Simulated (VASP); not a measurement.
A run of VASP 6.6.1 is set up as follows.

The input INCAR:

```
SYSTEM = TiSe2
PREC = Accurate
ENCUT = 400
EDIFF = 1E-6
ISMEAR = -1
SIGMA = 0.02
LREAL = .FALSE.
LASPH = .TRUE.
NELM = 120
ALGO = Normal
ISIF = 2
LWAVE = .FALSE.
LCHARG = .FALSE.
LDIPOL = .TRUE.
IDIPOL = 3
DIPOL = 0.5 0.5 0.295
GGA = PS
NBANDS = 19
GGA_COMPAT = .FALSE.
NELMDL = -8
```

Contents of KPOINTS:

```
Automatic mesh
0
G
  6 6 1
  0 0 0
```

Contents of POSCAR:

```
TiSe2
1.0
    3.5564984822      0.0000000000      0.0000000000
   -1.7782492411      3.0800180341      0.0000000000
    0.0000000000      0.0000000000     30.4902849928
Ti Se
1 2
Direct
    0.0000000000      0.0000000000      0.2951759881
    0.3333333333      0.6666666667      0.3450125327
    0.6666666667      0.3333333333      0.2453394435
```

Potentials or basis: VASP PAW PBE potentials, release 64 (Ti_sv, Se).

Run with:

```bash
$ cat potpaw_PBE.64/Ti_sv/POTCAR potpaw_PBE.64/Se/POTCAR > POTCAR
$ mpirun -np 1 vasp_std > vasp.out
```

Q: Estimate the largest force.

A: 0.019 eV/Å.

Q: What does it give for the band gap on the k mesh?

A: Zero (bands 12 and 13 overlap by 0.42 eV).

Forces in eV/Å, atoms in the order of the input:
```
Ti   0.000  0.000  0.000
Se   0.000  0.000 -0.019
Se   0.000  0.000  0.019
```

Caveat: the PAW data sets were made with another functional, which shifts forces and pressure a little.

Cost: the PBEsol single point behind this (3 atoms in its input) took 38 s of wall time on one MPI rank of Intel Xeon 8481C. The host was shared with other jobs, which can slow a run.
